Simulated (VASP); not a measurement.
# CaO (Pm-3m) in VASP: a series of runs

The runs below take CaO through single point, with HSE06, PBE0.

Program: VASP 6.6.1. These are calculated values, not measurements. Logs are shortened: lines on timing, memory, paths and dates and some standing lists are left out, and cuts for length are marked.

### Step 1. The cell of the first run

Symmetry: Pm-3m, No. 221, cubic system. The conventional cell has a = 2.903 Å, b = 2.903 Å, c = 2.903 Å, α = 90.00°, β = 90.00°, γ = 90.00°. Ca (site symmetry m-3m) has 8 O at 2.51 Å and 6 Ca at 2.90 Å within 3.3 Å. O (site symmetry m-3m) has 8 Ca at 2.51 Å and 6 O at 2.90 Å within 3.3 Å.

### Step 2. Single point, HSE06

POSCAR

```
CaO
1.0
    2.9032089656      0.0000000000      0.0000000000
    0.0000000000      2.9032089656      0.0000000000
    0.0000000000      0.0000000000      2.9032089656
Ca O
1 1
Direct
    0.0000000000      0.0000000000      0.0000000000
    0.5000000000      0.5000000000      0.5000000000
```

INCAR.step1

```
PREC = Accurate
ENCUT = 520
EDIFF = 1E-5
ISMEAR = 0
SIGMA = 0.01
LREAL = F
LASPH = T
NELM = 80
ALGO = Normal
ISIF = 2
LWAVE = T
LCHARG = F
NBANDS = 15
GGA = PE
```

INCAR.step2

```
PREC = Accurate
ENCUT = 520
EDIFF = 1E-7
ISMEAR = 0
SIGMA = 0.01
LREAL = F
LASPH = T
NELM = 80
ALGO = Normal
ISIF = 2
LWAVE = F
LCHARG = F
GGA = PE
LHFCALC = T
HFSCREEN = 0.2079
PRECFOCK = Normal
NBANDS = 15
ISTART = 1
```

KPOINTS

```
regular mesh
0
Gamma
  6 6 6
```

Potentials or basis: VASP PAW PBE potentials, release 64 (Ca_sv, O).

Started as:

```console
$ cat potpaw_PBE.64/Ca_sv/POTCAR potpaw_PBE.64/O/POTCAR > POTCAR
$ cp INCAR.step1 INCAR
$ mpirun -np 1 vasp_std > vasp.out
$ cp INCAR.step2 INCAR
$ mpirun -np 1 vasp_std > vasp.out
```

OUTCAR:

```text
PREC = Accurate
   ENCUT = 520
   EDIFF = 1E-7
   ISMEAR = 0
   LREAL = F
   LASPH = T
   NELM = 80
   ISIF = 2
   GGA = PE
   LHFCALC = T
   HFSCREEN = 0.2079
   PRECFOCK = Normal
   ISTART = 1

 ion  position               nearest neighbor table
   1  0.000  0.000  0.000-   2 2.51   2 2.51   2 2.51   2 2.51   2 2.51   2 2.51   2 2.51   2 2.51

   2  0.500  0.500  0.500-   1 2.51   1 2.51   1 2.51   1 2.51   1 2.51   1 2.51   1 2.51   1 2.51

  LATTYP: Found a simple cubic cell.
 ALAT       =     2.9032089656

  Lattice vectors:

 A1 = (   2.9032089656,   0.0000000000,   0.0000000000)
 A2 = (   0.0000000000,   2.9032089656,   0.0000000000)
 A3 = (   0.0000000000,   0.0000000000,   2.9032089656)

Analysis of symmetry for initial positions (statically):
=====================================================================
 Subroutine PRICEL returns:
 Original cell was already a primitive cell.

 Routine SETGRP: Setting up the symmetry group for a
 simple cubic supercell.

 Subroutine GETGRP returns: Found 48 space group operations
 (whereof 48 operations were pure point group operations)
 out of a pool of 48 trial point group operations.

The static configuration has the point symmetry O_h .

Analysis of symmetry for dynamics (positions and initial velocities):
=====================================================================
 Subroutine PRICEL returns:
 Original cell was already a primitive cell.

 Routine SETGRP: Setting up the symmetry group for a
 simple cubic supercell.

 Subroutine GETGRP returns: Found 48 space group operations
 (whereof 48 operations were pure point group operations)
 out of a pool of 48 trial point group operations.

The dynamic configuration has the point symmetry O_h .

 Subroutine INISYM returns: Found 48 space group operations
 (whereof 48 operations are pure point group operations),
 and found     1 'primitive' translations

----------------------------------------------------------------------------------------

                                     Primitive cell

  volume of cell :      24.4701

  direct lattice vectors                    reciprocal lattice vectors
     2.903208966  0.000000000  0.000000000     0.344446442  0.000000000  0.000000000
     0.000000000  2.903208966  0.000000000     0.000000000  0.344446442  0.000000000
     0.000000000  0.000000000  2.903208966     0.000000000  0.000000000  0.344446442

  length of vectors
     2.903208966  2.903208966  2.903208966     0.344446442  0.344446442  0.344446442

  position of ions in fractional coordinates (direct lattice)
     0.000000000  0.000000000  0.000000000
     0.500000000  0.500000000  0.500000000

  ion indices of the primitive-cell ions
   primitive index   ion index
                 1           1
                 2           2

----------------------------------------------------------------------------------------

 KPOINTS: regular mesh

Automatic generation of k-mesh.
 Grid dimensions read from file:
 generate k-points for:    6    6    6

 Generating k-lattice:

  Cartesian coordinates                     Fractional coordinates (reciprocal lattice)
     0.057407740  0.000000000  0.000000000     0.166666667  0.000000000  0.000000000
     0.000000000  0.057407740  0.000000000     0.000000000  0.166666667  0.000000000
     0.000000000  0.000000000  0.057407740     0.000000000  0.000000000  0.166666667

  Length of vectors
     0.057407740  0.057407740  0.057407740

  Shift w.r.t. Gamma in fractional coordinates (k-lattice)
     0.000000000  0.000000000  0.000000000

 Subroutine IBZKPT returns following result:
 ===========================================

 Found     20 irreducible k-points:

 Following reciprocal coordinates:
            Coordinates               Weight
  0.000000  0.000000  0.000000      1.000000
  0.166667  0.000000  0.000000      6.000000
  0.333333  0.000000  0.000000      6.000000
  0.500000  0.000000  0.000000      3.000000
  0.166667  0.166667  0.000000     12.000000
  0.333333  0.166667  0.000000     24.000000
[... 12 lines left out ...]
  0.500000  0.500000  0.333333      6.000000
  0.500000  0.500000  0.500000      1.000000
   k-points           NKPTS =     20   k-points in BZ     NKDIM =    216   number of bands    NBANDS=     15
   number of dos      NEDOS =    301   number of ions     NIONS =      2
   total plane-waves  NPLWV =  13824
   dimension x,y,z NGX =    24 NGY =   24 NGZ =   24
   dimension x,y,z NGXF=    48 NGYF=   48 NGZF=   48
   ions per type =               1   1
   NGX,Y,Z   is equivalent  to a cutoff of  13.74, 13.74, 13.74 a.u.
   NGXF,Y,Z  is equivalent  to a cutoff of  27.49, 27.49, 27.49 a.u.
 SYSTEM =  unknown system
   PREC   = accura    normal or accurate (medium, high low for compatibility)
   ISTART =      1    job   : 0-new  1-cont  2-samecut
   ICHARG =      0    charge: 1-file 2-atom 10-const
   ISPIN  =      1    spin polarized calculation?
   LNONCOLLINEAR =      F non collinear calculations
   LSORBIT =      F    spin-orbit coupling
   LASPH  =      T    aspherical Exc in radial PAW
   ENCUT  =  520.0 eV  38.22 Ry    6.18 a.u.   5.40  5.40  5.40*2*pi/ulx,y,z
   NELM   =     80;   NELMIN=  2; NELMDL=  0     # of ELM steps
   EDIFF  = 0.1E-06   stopping-criterion for ELM
   LREAL  =      F    real-space projection
   EDIFFG = 0.1E-05   stopping-criterion for IOM
   NSW    =      0    number of steps for IOM
   IBRION =     -1    ionic relax: 0-MD 1-quasi-New 2-CG
   NFREE  =      0    steps in history (QN), initial steepest desc. (CG)
   ISIF   =      2    stress and relaxation
   ISYM   =      3    0-nonsym 1-usesym 2-fastsym
   POTIM  = 0.5000    time-step for ionic-motion
   TEBEG  =    0.0;   TEEND  =   0.0 temperature during run
   PSTRESS=    0.0 pullay stress
   NELECT =      16.0000    total number of electrons
   NUPDOWN=      -1.0000    fix difference up-down
   EMIN   =  10.00;   EMAX   =-10.00  energy-range for DOS
   EFERMI =   0.00;   METHOD = LEGACY
   ISMEAR =     0;   SIGMA  =   0.01  broadening in eV -4-tet -1-fermi 0-gaus
   EFERMI_NEDOS =   21; number of points for ismear=-14 and -15
   IALGO  =     38    algorithm
   IMIX   =      1    mixing-type and parameters
     AMIX     =   0.40;   BMIX     =  1.00
     AMIX_MAG =   1.60;   BMIX_MAG =  1.00
  volume/ion in A,a.u.               =      12.24        82.57
  Fermi-wavevector in a.u.,A,eV,Ry     =   1.420921  2.685151 27.470378  2.019016
  Thomas-Fermi vector in A             =   2.541785
   LORBIT       =      0    0 simple, 1 ext, 2 COOP (PROOUT), +10 PAW based schemes
   GGA     = PE    functional components
   LHFCALC =     T    Hartree Fock is set to
   PRECFOCK=normal    Normal, Fast or Accurate (Low or Medium for compatibility)
   ENCUT4O =  -1.0   cutoff for four orbital integrals eV
   NKREDX  =     1    reduce k-point grid by
   NKREDY  =     1    reduce k-point grid by
   NKREDZ  =     1    reduce k-point grid by
   AEXX    =    0.2500 exact exchange contribution
   HFSCREEN=    0.2079 screening length (either q_TF or 0.3 A-1)
   HFSCREENC=   0.2079 screening length for correlation (either q_TF or 0.3 A-1)
   ENCUTFOCK=  -1.0 apply spherical cutoff to Coloumb kernel
   IVDW    =     0    specifies the selected vdW correction
   LEPSILON=     F    determine dielectric tensor
   LRPA    =     F    only Hartree local field effects (RPA)
 non-spin polarized calculation
 Gauss-broadening in eV      SIGMA  =   0.01
  energy-cutoff  :      520.00
  volume of cell :       24.47
 maximum number of plane-waves:       691
 NGX is ok and might be reduce to    24

 number of electron      15.9999997 magnetization

 Free energy of the ion-electron system (eV)
  ---------------------------------------------------
  ext. energy  EPLUGINS =         0.00000000
  ---------------------------------------------------
  free energy    TOTEN  =       -13.87876736 eV

  energy without entropy =      -13.87876736  energy(sigma->0) =      -13.87876736

 E-fermi :   3.2540     XC(G=0):  -9.2385

 val. band max:        3.2068671919   @ k =   0.5000   0.5000   0.0000
 cond. band min:       7.6758860023   @ k =   0.0000   0.0000   0.0000
 fundamental gap:      4.4690188104
 Fermi energy:         3.2539929340

 k-point     1 :       0.0000    0.0000    0.0000
  band No.  band energies     occupation
      1     -38.7894      2.00000
      2     -17.7405      2.00000
      3     -17.7405      2.00000
      4     -17.7405      2.00000
      5     -14.8352      2.00000
      6       2.8603      2.00000
      7       2.8603      2.00000
      8       2.8603      2.00000
      9       7.6759      0.00000
     10       7.6759      0.00000
     11       9.9632      0.00000
     12      13.8986      0.00000
     13      13.8986      0.00000
     14      13.8986      0.00000
     15      24.6085      0.00000

 k-point     2 :       0.1667    0.0000    0.0000
  band No.  band energies     occupation
      1     -38.7459      2.00000
      2     -18.2492      2.00000
      3     -17.7065      2.00000
      4     -17.7065      2.00000
      5     -14.4157      2.00000
      6       1.6271      2.00000
      7       2.7421      2.00000
      8       2.7421      2.00000
      9       7.9265      0.00000
     10       8.8689      0.00000
     11      11.0830      0.00000
     12      13.7693      0.00000
     13      13.7693      0.00000
     14      13.9839      0.00000
     15      22.9195      0.00000
[... 293 lines left out ...]
      3     -18.5588      2.00000
      4     -18.2569      2.00000
      5     -13.6707      2.00000
      6      -0.1551      2.00000
      7      -0.1551      2.00000
      8       0.2574      2.00000
      9      12.6380      0.00000
     10      12.8311      0.00000
     11      12.8311      0.00000
     12      12.8397      0.00000
     13      15.6224      0.00000
     14      18.1446      0.00000
     15      18.1446      0.00000

 k-point    20 :       0.5000    0.5000    0.5000
  band No.  band energies     occupation
      1     -38.3068      2.00000
      2     -18.4954      2.00000
      3     -18.4954      2.00000
      4     -18.4954      2.00000
      5     -13.5172      2.00000
      6      -0.4723      2.00000
      7      -0.4723      2.00000
      8      -0.4723      2.00000
      9      13.3086      0.00000
     10      13.3086      0.00000
     11      13.3086      0.00000
     12      15.6607      0.00000
     13      15.6607      0.00000
     14      17.4749      0.00000
     15      17.4749      0.00000

------------------------ aborting loop because EDIFF is reached ----------------------------------------

  FORCE on cell =-STRESS in cart. coord.  units (eV):
  Direction    XX          YY          ZZ          XY          YZ          ZX
  --------------------------------------------------------------------------------------
  -------------------------------------------------------------------------------------
  Total        0.1941398      0.1941398      0.1941398      0.0000000      0.0000000      0.0000000
  in kB       12.7113077     12.7113077     12.7113077      0.0000000      0.0000000      0.0000000
  external PRESSURE =      12.7113077 kB  Pullay stress =       0.0000000 kB

 VOLUME and BASIS-vectors are now :
 -----------------------------------------------------------------------------
  energy-cutoff  :      520.00
  volume of cell :       24.47
      direct lattice vectors                 reciprocal lattice vectors
     2.903208966  0.000000000  0.000000000     0.344446442  0.000000000  0.000000000
     0.000000000  2.903208966  0.000000000     0.000000000  0.344446442  0.000000000
     0.000000000  0.000000000  2.903208966     0.000000000  0.000000000  0.344446442

 POSITION                                       TOTAL-FORCE (eV/Angst)
 -----------------------------------------------------------------------------------
      0.00000      0.00000      0.00000         0.000000      0.000000      0.000000
      1.45160      1.45160      1.45160         0.000000      0.000000      0.000000
 -----------------------------------------------------------------------------------
    total drift:                                0.000000      0.000000      0.000000

  FREE ENERGIE OF THE ION-ELECTRON SYSTEM (eV)
  ---------------------------------------------------
  free  energy   TOTEN  =       -13.8787673619 eV

  energy  without entropy=      -13.8787673619  energy(sigma->0) =      -13.87876736
```

It took 55 min on 1 thread of Intel Xeon 8259CL, shared host; peak memory 0.23 GiB.

What came out:

```
Free energy            : -13.8788 eV
Pressure               : 1.3 GPa
Band gap on the k mesh : 4.47 eV (least direct gap 4.82 eV)
```

Caveat: the structure was generated, so it needn't be the stable form of CaO; the PAW data sets were made with another functional, which shifts forces and pressure a little. A k mesh can miss the band edges.

[end of part 1 of 2]
